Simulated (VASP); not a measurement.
Here is a VASP 6.6.1 calculation.

The input INCAR:

```
SYSTEM = NiO
ALGO = Normal
EDIFF = 1E-6
ENCUT = 520
GGA = PE
ISIF = 2
ISMEAR = -1
LASPH = .True.
LCHARG = .False.
LREAL = .False.
LWAVE = .False.
NBANDS = 15
NELM = 80
PREC = Accurate
SIGMA = 0.03
```

Contents of KPOINTS:

```
k-points
0
Gamma
  8 8 8
  0 0 0
```

File POSCAR:

```
NiO
1.0
    0.0000000000      2.0893000000      2.0893000000
    2.0893000000      0.0000000000      2.0893000000
    2.0893000000      2.0893000000      0.0000000000
O Ni
1 1
Direct
    0.5000000000      0.5000000000      0.5000000000
    0.0000000000      0.0000000000      0.0000000000
```

Potentials or basis: VASP PAW PBE potentials, release 64 (O, Ni).

Command:

```console
$ cat potpaw_PBE.64/O/POTCAR potpaw_PBE.64/Ni/POTCAR > POTCAR
$ mpirun -np 1 vasp_std > vasp.out
```

**Question.** What does it give for the pressure?

**Answer.** -2.0 GPa.

**Question.** What does it give for the band gap on the k mesh?

**Answer.** Zero (band 8 reaches 9.12 eV, above the bottom of band 9 at 6.31 eV).

Caveat: the run has no spin polarisation; semilocal functionals often make such compounds metallic where correlation or magnetic order opens a gap, which also shifts bond lengths. Spin polarisation is off, so any magnetic state and its effect on volume and gap are missing.

**What was measured.**

“Local correlations, non-local screening, multiplets, and band formation in NiO”, 2012, arxiv:1210.6675 quotes, for a bulk crystal of NiO: band gap 4.3 eV.

Measured gap of NiO: 4.3 eV (quoted in “Local correlations, non-local screening, multiplets, and band formation in NiO”, 2012, arxiv:1210.6675). This calculation gives 0.00 eV (-4.30 eV). So large a miss can be the level of theory's own, or it may mean another phase, state or a wrong row. The value is that of PBE on a finite k mesh, which can miss the band edges, without temperature or zero-point motion. Semilocal functionals fall short of measured gaps as a rule.

Time and hardware: the PBE single point behind this (2 atoms in its input) needed 12 s (wall time) on one MPI rank of AMD EPYC 7R43 (Zen 3). The host was shared with other jobs.
